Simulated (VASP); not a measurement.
# Te2W in VASP: single point with PBEsol+D4

Aim: the single point of Te2W with PBEsol+D4.

All numbers are computed with VASP 6.6.1; they aren't measurements. Logs are shortened: lines on timing, memory, paths and dates and some standing lists are left out, and cuts for length are marked.

## 1. The cell of the first run

The cell holds a slab with vacuum, 3 atoms: a = 3.436 Å, b = 3.436 Å, c = 25.180 Å, α = 90.00°, β = 90.00°, γ = 120.00°.

## 2. Single point, PBEsol+D4

Input file INCAR:

```
SYSTEM = Te2W
  PREC = Accurate
  ENCUT = 400
  EDIFF = 1E-6
  ISMEAR = 0
  SIGMA = 0.04
  LREAL = .False.
  LASPH = .True.
  NELM = 120
  ALGO = Normal
  ISIF = 2
  LWAVE = .False.
  LCHARG = .False.
  LDIPOL = .True.
  IDIPOL = 3
  DIPOL = 0.5 0.5 0.375
  GGA = PS
  IVDW = 13
  NBANDS = 20
  GGA_COMPAT = .False.
  NELMDL = -8
```

Input file KPOINTS:

```
Automatic mesh
0
Gamma
  12 12 1
  0 0 0
```

Input file POSCAR:

```
Te2W
1.0
    3.4362587075      0.0000000000      0.0000000000
   -1.7181293537      2.9758873346      0.0000000000
    0.0000000000      0.0000000000     25.1800000000
Te W
2 1
Direct
    0.6666666667      0.3333333333      0.3022749697
    0.6666666667      0.3333333333      0.4477815646
    0.3333333333      0.6666666667      0.3749736385
```

Potentials or basis: VASP PAW PBE potentials, release 64 (Te, W_sv).

Command:

```console
cat potpaw_PBE.64/Te/POTCAR potpaw_PBE.64/W_sv/POTCAR > POTCAR
mpirun -np 1 vasp_std > vasp.out
```

OUTCAR:

```text
SYSTEM = Te2W
   PREC = Accurate
   ENCUT = 400
   EDIFF = 1E-6
   ISMEAR = 0
   LREAL = .False.
   LASPH = .True.
   NELM = 120
   ISIF = 2
   GGA = PS
   IVDW = 13
   NELMDL = -8

 ion  position               nearest neighbor table
   1  0.667  0.333  0.302-   3 2.70   3 2.70   3 2.70   2 3.66
   2  0.667  0.333  0.448-   3 2.70   3 2.70   3 2.70   1 3.66
   3  0.333  0.667  0.375-   1 2.70   1 2.70   1 2.70   2 2.70   2 2.70   2 2.70

  LATTYP: Found a hexagonal cell.
 ALAT       =     3.4362587075
 C/A-ratio  =     7.3277369789

  Lattice vectors:

 A1 = (   3.4362587075,   0.0000000000,   0.0000000000)
 A2 = (  -1.7181293537,   2.9758873346,   0.0000000000)
 A3 = (   0.0000000000,   0.0000000000,  25.1800000000)

Analysis of symmetry for initial positions (statically):
=====================================================================
 Subroutine PRICEL returns:
 Original cell was already a primitive cell.

 Routine SETGRP: Setting up the symmetry group for a
 hexagonal supercell.

 Subroutine GETGRP returns: Found  6 space group operations
 (whereof  6 operations were pure point group operations)
 out of a pool of 24 trial point group operations.

The static configuration has the point symmetry C_3v.

Analysis of symmetry for dynamics (positions and initial velocities):
=====================================================================
 Subroutine PRICEL returns:
 Original cell was already a primitive cell.

 Routine SETGRP: Setting up the symmetry group for a
 hexagonal supercell.

 Subroutine GETGRP returns: Found  6 space group operations
 (whereof  6 operations were pure point group operations)
 out of a pool of 24 trial point group operations.

The dynamic configuration has the point symmetry C_3v.

 Subroutine INISYM returns: Found  6 space group operations
 (whereof  6 operations are pure point group operations),
 and found     1 'primitive' translations

----------------------------------------------------------------------------------------

                                     Primitive cell

  volume of cell :     257.4886

  direct lattice vectors                    reciprocal lattice vectors
     3.436258707  0.000000000  0.000000000     0.291014177  0.168017113  0.000000000
    -1.718129354  2.975887335  0.000000000     0.000000000  0.336034227  0.000000000
     0.000000000  0.000000000 25.180000000     0.000000000  0.000000000  0.039714059

  length of vectors
[... 83 lines left out ...]
   NFREE  =      0    steps in history (QN), initial steepest desc. (CG)
   ISIF   =      2    stress and relaxation
   ISYM   =      2    0-nonsym 1-usesym 2-fastsym
   POTIM  = 0.5000    time-step for ionic-motion
   TEBEG  =    0.0;   TEEND  =   0.0 temperature during run
   PSTRESS=    0.0 pullay stress
   NELECT =      26.0000    total number of electrons
   NUPDOWN=      -1.0000    fix difference up-down
   EMIN   =  10.00;   EMAX   =-10.00  energy-range for DOS
   EFERMI =   0.00;   METHOD = LEGACY
   ISMEAR =     0;   SIGMA  =   0.04  broadening in eV -4-tet -1-fermi 0-gaus
   EFERMI_NEDOS =   21; number of points for ismear=-14 and -15
   IALGO  =     38    algorithm
   IMIX   =      4    mixing-type and parameters
     AMIX     =   0.40;   BMIX     =  1.00
     AMIX_MAG =   1.60;   BMIX_MAG =  1.00
  volume/ion in A,a.u.               =      85.83       579.21
  Fermi-wavevector in a.u.,A,eV,Ry     =   0.762336  1.440607  7.907116  0.581157
  Thomas-Fermi vector in A             =   1.861775
   LORBIT       =      0    0 simple, 1 ext, 2 COOP (PROOUT), +10 PAW based schemes
   GGA     = PS    functional components
   LHFCALC =     F    Hartree Fock is set to
   AEXX    =    0.0000 exact exchange contribution
   IVDW    =    13    specifies the selected vdW correction
   LEPSILON=     F    determine dielectric tensor
   LRPA    =     F    only Hartree local field effects (RPA)
 non-spin polarized calculation
 Gauss-broadening in eV      SIGMA  =   0.04
  energy-cutoff  :      400.00
  volume of cell :      257.49
 maximum number of plane-waves:      4751
 NGX is ok and might be reduce to    24
   NGX = 11   NGY = 11   NGZ = 83

 dipolmoment           0.000000      0.000000      0.000000 electrons x Angstroem

 number of electron      25.9999992 magnetization

 dipolmoment           0.000000      0.000000     -0.000196 electrons x Angstroem

 Free energy of the ion-electron system (eV)
  ---------------------------------------------------
  ext. energy  EPLUGINS =         0.00000000
  ---------------------------------------------------
  free energy    TOTEN  =       -21.01269731 eV

  energy without entropy =      -21.01269731  energy(sigma->0) =      -21.01269731

 E-fermi :  -0.8515     XC(G=0):  -3.4673

 val. band max:       -1.0703155396   @ k =   0.3333   0.3333   0.0000
 cond. band min:       0.2276370340   @ k =   0.1667   0.1667   0.0000
 fundamental gap:      1.2979525736
 Fermi energy:        -0.8515141529

 k-point     1 :       0.0000    0.0000    0.0000
  band No.  band energies     occupation
      1     -74.8353      2.00000
      2     -39.1203      2.00000
      3     -38.9890      2.00000
      4     -38.9890      2.00000
      5     -14.4811      2.00000
      6     -13.3050      2.00000
[... 426 lines left out ...]
     19       4.1282      0.00000
     20       5.9992      0.00000

------------------------ aborting loop because EDIFF is reached ----------------------------------------

 vacuum level on the upper side and lower side of the slab       (xc-potential included)        -0.008        -0.005

  DFT-D4 for vdW energy calculation

  Edisp (eV):   -0.70595

  FORCE on cell =-STRESS in cart. coord.  units (eV):
  Direction    XX          YY          ZZ          XY          YZ          ZX
  --------------------------------------------------------------------------------------
  -------------------------------------------------------------------------------------
  Total       0.71036     0.71036     0.09558     0.00000     0.00000     0.00000
  in kB       4.42009     4.42009     0.59473     0.00000     0.00000     0.00000
  external pressure =        3.14 kB  Pullay stress =        0.00 kB

 VOLUME and BASIS-vectors are now :
 -----------------------------------------------------------------------------
  energy-cutoff  :      400.00
  volume of cell :      257.49
      direct lattice vectors                 reciprocal lattice vectors
     3.436258707  0.000000000  0.000000000     0.291014177  0.168017113  0.000000000
    -1.718129354  2.975887335  0.000000000     0.000000000  0.336034227  0.000000000
     0.000000000  0.000000000 25.180000000     0.000000000  0.000000000  0.039714059

 POSITION                                       TOTAL-FORCE (eV/Angst)
 -----------------------------------------------------------------------------------
      1.71813      0.99196      7.61128         0.000000      0.000000     -0.046214
      1.71813      0.99196     11.27514        -0.000000      0.000000      0.012013
     -0.00000      1.98392      9.44184         0.000000     -0.000000      0.034201
 -----------------------------------------------------------------------------------
    total drift:                                0.000000     -0.000000     -0.000038

  FREE ENERGIE OF THE ION-ELECTRON SYSTEM (eV)
  ---------------------------------------------------
  free  energy   TOTEN  =       -21.7186520857 eV

  energy  without entropy=      -21.7186520857  energy(sigma->0) =      -21.71865209

 vacuum level on the upper side and lower side of the slab         3.630         3.633
```

OSZICAR:

```text
N       E                     dE             d eps       ncg     rms          rms(c)
DAV:   1     0.137606347294E+03    0.13761E+03   -0.11574E+04   928   0.807E+02
DAV:   2    -0.105862496309E+02   -0.14819E+03   -0.14396E+03  1020   0.196E+02
DAV:   3    -0.215101669562E+02   -0.10924E+02   -0.10797E+02  1080   0.506E+01
[... 18 lines left out ...]
DAV:  22    -0.210126861436E+02   -0.25430E-04   -0.81720E-07   808   0.379E-03    0.211E-03
DAV:  23    -0.210126933377E+02   -0.71941E-05   -0.12789E-07   740   0.127E-03    0.178E-03
DAV:  24    -0.210126958018E+02   -0.24640E-05   -0.37222E-08   616   0.638E-04    0.117E-03
DAV:  25    -0.210126970662E+02   -0.12644E-05   -0.31775E-08   580   0.674E-04    0.315E-04
DAV:  26    -0.210126973102E+02   -0.24397E-06   -0.33600E-09   540   0.288E-04
   1 F= -.21718652E+02 E0= -.21718652E+02  d E =-.317326E-16
```

Run time: 93 s. Hardware: 1 thread of Intel Xeon 8481C, shared host; peak memory 0.32 GiB.

Results:

```yaml
Free_energy: -21.7187 eV
Largest_force: 0.046 eV/Å
Band_gap_on_the_k_mesh: 1.30 eV (least direct gap 1.41 eV)
Dispersion_energy_per_atom: -0.235 eV
```

Forces on the atoms (eV/Å):
```
Te   0.000  0.000 -0.046
Te   0.000  0.000  0.012
W    0.000  0.000  0.034
```

Levels at points of the mesh, in eV from the valence-band top:
```csv
k point,band 9,band 10,band 11,band 12,band 13,band 14,band 15,band 16,band 17,band 18
"(0.00, 0.00, 0.00)",-1.68,-1.68,-0.80,-0.71,-0.71,3.48,3.48,3.77,3.77,4.02
"(0.50, 0.00, 0.00)",-3.72,-2.41,-2.00,-1.07,-0.24,2.08,2.17,3.19,3.51,4.19
```

Caveat: the PAW data sets were made with another functional, which shifts forces and pressure a little; spin-orbit coupling is left out, which moves the levels of the heavy elements.
